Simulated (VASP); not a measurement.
Mn: single point with revPBE

The system is Mn.

```
Mn
1.0
    -1.41471    1.72110    1.26189
     1.72110   -1.41471    1.26189
     2.88388    2.88388   -0.70073
Mn
2
Direct
  0.04169 0.95831 0.00000
  0.70831 0.29169 0.50000
```

This isn't the form of Mn at room conditions, which is a 58-atom cubic cell.

- Program: VASP 6.6.1
- Task: single point
- Functional: revPBE
- Potentials or basis: VASP PAW PBE potentials, release 64 (Mn_pv)
- Cutoff: 520 eV
- k mesh: 16 × 16 × 9
- Occupations: fermi-dirac, width 0.1 eV
- Spin: no spin polarisation

| Property | Result |
| --- | --- |
| Pressure | -17.2 GPa |
| Band gap on the k mesh | zero (bands 13 and 14 overlap by 1.71 eV) |

Stress tensor (GPa, compression positive):
```
-17.22  -0.10   0.03
 -0.10 -17.22   0.03
  0.03   0.03 -17.14
```

Levels at points of the mesh, in eV from the Fermi level:
| k point | band 11 | band 12 | band 13 | band 14 | band 15 | band 16 |
| --- | --- | --- | --- | --- | --- | --- |
| (0.00, 0.00, 0.00) | -0.83 | -0.42 | -0.42 | 0.04 | 0.04 | 0.62 |
| (0.50, 0.00, 0.00) | -1.01 | -0.83 | -0.37 | 1.58 | 1.72 | 1.77 |
| (0.50, 0.50, 0.00) | -1.01 | -0.83 | -0.37 | 1.58 | 1.72 | 1.77 |

It took 3.9 min on 1 thread of AMD EPYC 7R43 64-Core Processor (Zen 3), with other jobs on the host, peak memory 0.28 GiB.

Caveat: the cell stands under tension; the PAW data sets were made with another functional, which shifts forces and pressure a little; the run has no spin polarisation. Spin polarisation is off, so any magnetic state and its effect on volume and gap are missing.
